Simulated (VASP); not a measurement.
Runs of VASP 6.6.1 on CoPtO2. The structure is that of space group R-3m (No. 166), or close to it. The cells are those of the table. 

| cell | smearing | gap on the mesh (eV) | pressure (GPa) | largest force (eV/Å) |
| --- | --- | --- | --- | --- |
| a = 6.112 Å, angles 26.3°, 4 atoms | gaussian 0.1 eV | none | 16.5 | 0.01 |
| a = 6.185 Å, angles 26.7°, 4 atoms | gaussian 0.15 eV | none | (a) | 0.01 |
| a = 6.149 Å, angles 26.5°, 4 atoms | gaussian 0.1 eV | none | 7.6 | 0.02 |
| a = 6.074 Å, angles 26.1°, 4 atoms | gaussian 0.1 eV | none | 27.1 | 0.01 |

Alike in all rows: task single point; level PBE; potentials or basis VASP PAW PBE potentials, release 64 (Co, Pt, O); no spin polarisation; k mesh 18 × 18 × 18; cutoff (eV) 520.

Fill in the values left out.

(a) 0.2.

Caveats: spin-orbit coupling is left out, which moves the levels of the heavy elements; an odd number of electrons without spin polarisation forces a metal; a magnetic or distorted state may lie lower; the run has no spin polarisation; semilocal functionals often make such compounds metallic where correlation or magnetic order opens a gap, which also shifts bond lengths; the cell stands under pressure (at least some runs).

A k mesh can miss the band edges, and the runs leave out spin-orbit coupling on Pt.

A gap of «none» marks levels without a gap at the run's occupations.

Time and hardware: 4 timed runs behind this (PBE single point; inputs of 4 atoms) took 29 to 41 min of wall time each, on one MPI rank of AMD EPYC 7R13 (Zen 3) or Intel Xeon Platinum 8259CL (Skylake/Cascade Lake). Launch command: `mpirun -np 1 vasp_std > vasp.out`. The hosts were shared with other jobs, which can slow a run.
